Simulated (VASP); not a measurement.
# Sc (Fm-3m) in VASP: further runs

Sc is run at these levels: LDA; tasks: single point.

Everything below comes from runs of VASP 6.6.1. Logs are shortened: lines on timing, memory, paths and dates and some standing lists are left out, and cuts for length are marked.

### 1 The cell of the first run

Symmetry: Fm-3m, No. 225, cubic system. Conventional cell: a = 3.788 Å, b = 3.788 Å, c = 3.788 Å, α = 90.00°, β = 90.00°, γ = 90.00°. Within 3.5 Å of Sc (site symmetry m-3m) lie 12 Sc at 2.68 Å.

This isn't the form of Sc at room conditions, which is hcp.

### 2 Single point, LDA (13.59 Å³/atom)

INCAR reads:

```
PREC = Accurate
ENCUT = 500
EDIFF = 1E-6
ISMEAR = -1
SIGMA = 0.08
LREAL = False
LASPH = True
NELM = 120
ALGO = Normal
ISIF = 2
LWAVE = False
LCHARG = False
GGA = CA
NBANDS = 12
GGA_COMPAT = False
```

KPOINTS reads:

```
Automatic mesh
0
Gamma
  17 17 17
```

POSCAR reads:

```
Sc
1.0
    0.0000000000      1.8939697592      1.8939697592
    1.8939697592      0.0000000000      1.8939697592
    1.8939697592      1.8939697592      0.0000000000
Sc
1
Direct
    0.0000000000      0.0000000000      0.0000000000
```

Potentials or basis: VASP PAW LDA potentials, release 64 (Sc_sv).

Command:

```
> cat potpaw_LDA.64/Sc_sv/POTCAR > POTCAR
> mpirun -np 1 vasp_std > vasp.out
```

OUTCAR:

```text
PREC = Accurate
   ENCUT = 500
   EDIFF = 1E-6
   ISMEAR = -1
   LREAL = False
   LASPH = True
   NELM = 120
   ISIF = 2
   GGA = CA

 ion  position               nearest neighbor table
   1  0.000  0.000  0.000-

  LATTYP: Found a face centered cubic cell.
 ALAT       =     3.7879395184

  Lattice vectors:

 A1 = (   0.0000000000,   1.8939697592,   1.8939697592)
 A2 = (   1.8939697592,   0.0000000000,   1.8939697592)
 A3 = (   1.8939697592,   1.8939697592,   0.0000000000)

Analysis of symmetry for initial positions (statically):
=====================================================================
 Subroutine PRICEL returns:
 Original cell was already a primitive cell.

 Routine SETGRP: Setting up the symmetry group for a
 face centered cubic supercell.

 Subroutine GETGRP returns: Found 48 space group operations
 (whereof 48 operations were pure point group operations)
 out of a pool of 48 trial point group operations.

The static configuration has the point symmetry O_h .

Analysis of symmetry for dynamics (positions and initial velocities):
=====================================================================
 Subroutine PRICEL returns:
 Original cell was already a primitive cell.

 Routine SETGRP: Setting up the symmetry group for a
 face centered cubic supercell.

 Subroutine GETGRP returns: Found 48 space group operations
 (whereof 48 operations were pure point group operations)
 out of a pool of 48 trial point group operations.

The dynamic configuration has the point symmetry O_h .

 Subroutine INISYM returns: Found 48 space group operations
 (whereof 48 operations are pure point group operations),
 and found     1 'primitive' translations

----------------------------------------------------------------------------------------

                                     Primitive cell

  volume of cell :      13.5878

  direct lattice vectors                    reciprocal lattice vectors
     0.000000000  1.893969759  1.893969759    -0.263995767  0.263995767  0.263995767
     1.893969759  0.000000000  1.893969759     0.263995767 -0.263995767  0.263995767
     1.893969759  1.893969759  0.000000000     0.263995767  0.263995767 -0.263995767

  length of vectors
     2.678477720  2.678477720  2.678477720     0.457254082  0.457254082  0.457254082

  position of ions in fractional coordinates (direct lattice)
[... 82 lines left out ...]
   NFREE  =      0    steps in history (QN), initial steepest desc. (CG)
   ISIF   =      2    stress and relaxation
   ISYM   =      2    0-nonsym 1-usesym 2-fastsym
   POTIM  = 0.5000    time-step for ionic-motion
   TEBEG  =    0.0;   TEEND  =   0.0 temperature during run
   PSTRESS=    0.0 pullay stress
   NELECT =      11.0000    total number of electrons
   NUPDOWN=      -1.0000    fix difference up-down
   EMIN   =  10.00;   EMAX   =-10.00  energy-range for DOS
   EFERMI =   0.00;   METHOD = LEGACY
   ISMEAR =    -1;   SIGMA  =   0.08  broadening in eV -4-tet -1-fermi 0-gaus
   EFERMI_NEDOS =   21; number of points for ismear=-14 and -15
   IALGO  =     38    algorithm
   IMIX   =      4    mixing-type and parameters
     AMIX     =   0.40;   BMIX     =  1.00
     AMIX_MAG =   1.60;   BMIX_MAG =  1.00
  volume/ion in A,a.u.               =      13.59        91.69
  Fermi-wavevector in a.u.,A,eV,Ry     =   1.525771  2.883289 31.674052  2.327977
  Thomas-Fermi vector in A             =   2.633896
   LORBIT       =      0    0 simple, 1 ext, 2 COOP (PROOUT), +10 PAW based schemes
   GGA     = CA    functional components
   LHFCALC =     F    Hartree Fock is set to
   AEXX    =    0.0000 exact exchange contribution
   IVDW    =     0    specifies the selected vdW correction
   LEPSILON=     F    determine dielectric tensor
   LRPA    =     F    only Hartree local field effects (RPA)
 non-spin polarized calculation
  energy-cutoff  :      500.00
  volume of cell :       13.59
 maximum number of plane-waves:       357
   NGX =  9   NGY =  9   NGZ =  9

 number of electron      10.9999997 magnetization

 Free energy of the ion-electron system (eV)
  ---------------------------------------------------
  ext. energy  EPLUGINS =         0.00000000
  ---------------------------------------------------
  free energy    TOTEN  =        -5.47041897 eV

  energy without entropy =       -5.44920244  energy(sigma->0) =       -5.45981071

 E-fermi :   7.7519     XC(G=0): -12.8968

 val. band max:        7.7399158529   @ k =  -0.2941   0.3529   0.1176
 cond. band min:       7.7619018374   @ k =   0.3529   0.1765   0.0000
 fundamental gap:      0.0219859845
 Fermi energy:         7.7519218572

 k-point     1 :       0.0000    0.0000    0.0000
  band No.  band energies     occupation
      1     -40.1267      2.00000
      2     -17.6978      2.00000
      3     -17.6978      2.00000
      4     -17.6978      2.00000
      5       2.5679      2.00000
      6       9.9473      0.00000
      7       9.9473      0.00000
      8       9.9473      0.00000
      9      12.8264      0.00000
     10      12.8264      0.00000
     11      24.1317      0.00000
     12      30.2346      0.00000
[... 331 lines left out ...]
 k-point    24 :      -0.1176    0.0588    0.0000
  band No.  band energies     occupation
      1     -40.0043      2.00000
      2     -18.2075      2.00000
      3     -17.8181      2.00000
      4     -17.7305      2.00000
      5       3.5281      2.00000
      6       9.2484      0.00000
      7      10.3198      0.00000
      8      10.3217      0.00000
      9      12.2709      0.00000
     10      12.8525      0.00000
     11      25.5835      0.00000
     12      26.9215      0.00000

 [... further k-points ...]

------------------------ aborting loop because EDIFF is reached ----------------------------------------

  FORCE on cell =-STRESS in cart. coord.  units (eV):
  Direction    XX          YY          ZZ          XY          YZ          ZX
  --------------------------------------------------------------------------------------
  -------------------------------------------------------------------------------------
  Total        5.2556578      5.2556578      5.2556578     -0.0000000     -0.0000000      0.0000000
  in kB      619.7100551    619.7100551    619.7100551     -0.0000000     -0.0000000      0.0000000
  external PRESSURE =     619.7100551 kB  Pullay stress =       0.0000000 kB

 VOLUME and BASIS-vectors are now :
 -----------------------------------------------------------------------------
  energy-cutoff  :      500.00
  volume of cell :       13.59
      direct lattice vectors                 reciprocal lattice vectors
     0.000000000  1.893969759  1.893969759    -0.263995767  0.263995767  0.263995767
     1.893969759  0.000000000  1.893969759     0.263995767 -0.263995767  0.263995767
     1.893969759  1.893969759  0.000000000     0.263995767  0.263995767 -0.263995767

 POSITION                                       TOTAL-FORCE (eV/Angst)
 -----------------------------------------------------------------------------------
      0.00000      0.00000      0.00000         0.000000      0.000000     -0.000000
 -----------------------------------------------------------------------------------
    total drift:                                0.000000      0.000000      0.000000

  FREE ENERGIE OF THE ION-ELECTRON SYSTEM (eV)
  ---------------------------------------------------
  free  energy   TOTEN  =        -5.4704189714 eV

  energy  without entropy=       -5.4492024419  energy(sigma->0) =       -5.45981071
```

OSZICAR:

```text
N       E                     dE             d eps       ncg     rms          rms(c)
DAV:   1     0.643275164237E+02    0.64328E+02   -0.50354E+03  4064   0.993E+02
DAV:   2    -0.476679437598E+01   -0.69094E+02   -0.66691E+02  3980   0.283E+02
DAV:   3    -0.576371058438E+01   -0.99692E+00   -0.98723E+00  5140   0.492E+01
DAV:   4    -0.577268722617E+01   -0.89766E-02   -0.89755E-02  5372   0.325E+00
DAV:   5    -0.577278921278E+01   -0.10199E-03   -0.10199E-03  5112   0.283E-01    0.130E+01
DAV:   6    -0.552280482912E+01    0.24998E+00   -0.30969E-01  5464   0.966E+00    0.565E+00
DAV:   7    -0.547357996514E+01    0.49225E-01   -0.86723E-02  6144   0.498E+00    0.852E-01
DAV:   8    -0.547042106478E+01    0.31589E-02   -0.51401E-03  4612   0.101E+00    0.350E-02
DAV:   9    -0.547041412222E+01    0.69426E-05   -0.70689E-05  5976   0.139E-01    0.120E-02
DAV:  10    -0.547041897449E+01   -0.48523E-05   -0.28325E-06  4952   0.159E-02    0.724E-04
DAV:  11    -0.547041897136E+01    0.31309E-08   -0.19979E-08  2304   0.177E-03
   1 F= -.54704190E+01 E0= -.54598107E+01  d E =-.212165E-01
```

stdout:

```text
POSCAR found type information on POSCAR Sc
 POSCAR found :  1 types and       1 ions
 scaLAPACK will be used
 LDA part: xc-table for (Slater(with rela. corr.)+CA(PZ))
 , standard interpolation
 POSCAR, INCAR and KPOINTS ok, starting setup
 FFT: planning ... GRIDC
 FFT: planning ... GRID_SOFT
 FFT: planning ... GRID
 WAVECAR not read
 entering main loop
```

It took 17 s on 1 thread of Intel Xeon (Emerald Rapids), shared host; peak memory 0.13 GiB.

What came out:

* Free energy: -5.4704 eV
* Pressure: 62.0 GPa
* Band gap on the k mesh: zero (an odd number of electrons rules out a gap without spin polarisation)

Caveat: the cell stands under pressure.

(Continued in part 2 of 2.)

The gap in the log of VASP goes by the Fermi energy; the results here count the filled bands.